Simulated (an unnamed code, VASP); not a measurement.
Two plane-wave programs on TaN

```xyz
4
Lattice="3.0500 0.0000 0.0000 -1.5250 2.6414 0.0000 0.0000 0.0000 4.9400" Properties=species:S:1:pos:R:3 pbc="T T T"
Ta    0.0000    1.7609    0.0000
Ta    1.5250    0.8805    2.4700
N     0.0000    1.7609    1.9019
N     1.5250    0.8805    4.3719
```

Alike in both runs: task relaxation of cell and atoms; functional r2SCAN; k mesh 6 × 6 × 4; occupations gaussian, width 0.1 eV; no spin polarisation.

```csv
,VASP,unnamed code
version,VASP 6.6.1,unnamed code
potentials or method,"VASP PAW PBE potentials, release 64 (Ta_pv, N), cutoff 600 eV","scalar-relativistic, plane waves, PAW"
valence electrons in the cell,32,36
```

```tsv
	VASP	unnamed code	unnamed code less VASP
relaxed volume (Å³/atom)	12.97	12.94	-0.035
relaxed length of the cell vector where the two differ most in proportion (Å)	3.139	3.133	-0.0058
```

VASP's potentials were made for PBE, not for r2SCAN. VASP's potentials hold 32 valence electrons a cell and the unnamed code's 36, so a difference there can come from the potentials and not from the codes.

The k mesh is coarse, so the values compare programs but aren't converged. Neither program's run includes spin-orbit coupling. Noted on VASP's run: the volume moved by over 15 %.

Time and hardware:

|  | VASP | unnamed code |
| --- | --- | --- |
| wall time | not given | 21 s |
| run on | 1 core | 1 thread |
| processor | Intel Xeon 6975P-C (Granite Rapids) | AMD EPYC 9R45 (Zen 5) |
| launch command | `mpirun -np 1 vasp_std > vasp.out` | `dft run input.yaml --threads 1 --pin off --max-ram 2560MiB --backend cpu --events-out ev --progress --plain --runs-dir out` |

Each time is that of a single run on a host shared with other jobs, which can slow it. The unnamed code's time covers its whole relaxation, of 12 steps. The unnamed code was a development build.
